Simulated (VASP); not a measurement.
A run of VASP 6.6.1 is set up as follows.

Contents of INCAR:

```
PREC = Accurate ; ENCUT = 1340
EDIFF = 1E-6 ; ISMEAR = 0
SIGMA = 0.02 ; LREAL = False
LASPH = True ; NELM = 120
ALGO = Normal ; ISIF = 2
LWAVE = False ; LCHARG = True
GGA = PE ; LELF = True
LVHAR = True ; NBANDS = 15
GGA_COMPAT = False
```

The input KPOINTS:

```
Automatic mesh
0
Gamma
  8 8 8
```

The input POSCAR:

```
BaO
1.0
    0.0000000000      2.7871837929      2.7871837929
    2.7871837929      0.0000000000      2.7871837929
    2.7871837929      2.7871837929      0.0000000000
Ba O
1 1
Direct
    0.0000000000      0.0000000000      0.0000000000
    0.5000000000      0.5000000000      0.5000000000
```

Potentials or basis: VASP PAW PBE potentials, release 64 (Ba_sv, O_h).

Run with:

```console
$ cat potpaw_PBE.64/Ba_sv/POTCAR potpaw_PBE.64/O_h/POTCAR > POTCAR
$ mpirun -np 1 vasp_std > vasp.out
```

(1) What does it give for the band gap on the k mesh?

(2) Predict the pressure.

Answers

(1) 2.04 eV.

(2) 1.5 GPa.

Caveat: spin-orbit coupling is left out, which moves the levels of the heavy elements.

Timing: the PBE single point behind this (2 atoms in its input) needed 70 s of wall time on one MPI rank of Intel Xeon Platinum 8259CL (Skylake/Cascade Lake). The host was shared with other jobs.
